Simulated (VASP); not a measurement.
Here is a VASP 6.6.1 calculation.

The input INCAR:

```
PREC = Accurate
ENCUT = 520
EDIFF = 1E-7
ISMEAR = -1
SIGMA = 0.05
LREAL = False
LASPH = True
NELM = 150
ALGO = Normal
ISIF = 2
LWAVE = False
LCHARG = True
ISPIN = 2
MAGMOM = 1
LORBIT = 11
LMAXMIX = 4
GGA = RE
LELF = True
LVHAR = True
NBANDS = 15
```

KPOINTS

```
regular mesh
0
Gamma
  22 22 22
```

The input POSCAR:

```
Pt
1.0
    0.0000000000      1.9928227449      1.9928227449
    1.9928227449      0.0000000000      1.9928227449
    1.9928227449      1.9928227449      0.0000000000
Pt
1
Direct
    0.0000000000      0.0000000000      0.0000000000
```

Potentials or basis: VASP PAW PBE potentials, release 64 (Pt).

Run with:

```console
$ cat potpaw_PBE.64/Pt/POTCAR > POTCAR
$ mpirun -np 1 vasp_std > vasp.out
```

**Question.** What does it give for the pressure?

**Answer.** -0.4 GPa.

**Question.** Estimate the net moment.

**Answer.** 0.00 μB per cell.

Caveat: the PAW data sets were made with another functional, which shifts forces and pressure a little.

Time and hardware: the revPBE single point behind this took 63 s (wall time) on one MPI rank of Intel Xeon 6975P-C (Granite Rapids). The host was shared with other jobs, which can slow a run.
